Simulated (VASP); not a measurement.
Set up this calculation in VASP 6.6.1, as the native input.

- Task: single point
- Functional: PBE
- Potentials or basis: VASP PAW PBE potentials, release 64 (Na_pv, P)
- Cutoff: 500 eV
- k mesh: 6 × 6 × 4
- Occupations: gaussian, width 0.2 eV
- Spin: no spin polarisation
- Dipole correction: no
- Further INCAR settings: ALGO = Normal; EDIFF = 1e-06; NBANDS = 26

The structure of NaP2 lies in POSCAR:

```
NaP2
1.0
    4.1106048209      0.0000000000      0.0000000000
   -2.0553024104      3.5598881998      0.0000000000
    0.0000000000      0.0000000000      8.7785096127
Na P
2 4
Direct
    0.0000000000      0.0000000000      1.0000000000
    0.0000000000      0.0000000000      0.5000000000
    0.3333333333      0.6666666667      0.2500000000
    0.3333333333      0.6666666667      0.7500000000
    0.6666666667      0.3333333333      0.2500000000
    0.6666666667      0.3333333333      0.7500000000
```

One way to write it, as run:

INCAR

```
  PREC = Accurate
  ENCUT = 500
  EDIFF = 1E-6
  ISMEAR = 0
  SIGMA = 0.2
  LREAL = False
  LASPH = True
  NELM = 120
  ALGO = Normal
  ISIF = 2
  LWAVE = False
  LCHARG = True
  GGA = PE
  LELF = True
  LVHAR = True
  NBANDS = 26
  GGA_COMPAT = False
```

KPOINTS

```
Automatic mesh
0
Gamma
  6 6 4
```

Potentials or basis: VASP PAW PBE potentials, release 64 (Na_pv, P).

Run with:

```bash
$ cat potpaw_PBE.64/Na_pv/POTCAR potpaw_PBE.64/P/POTCAR > POTCAR
$ mpirun -np 1 vasp_std > vasp.out
```

Results of the run:

The pressure is 0.5 GPa and the band gap on the k mesh is zero (bands 17 and 18 overlap by 2.92 eV).

It took 41 s on 1 thread of Intel Xeon 8481C, on a shared host, peak memory 0.24 GiB.
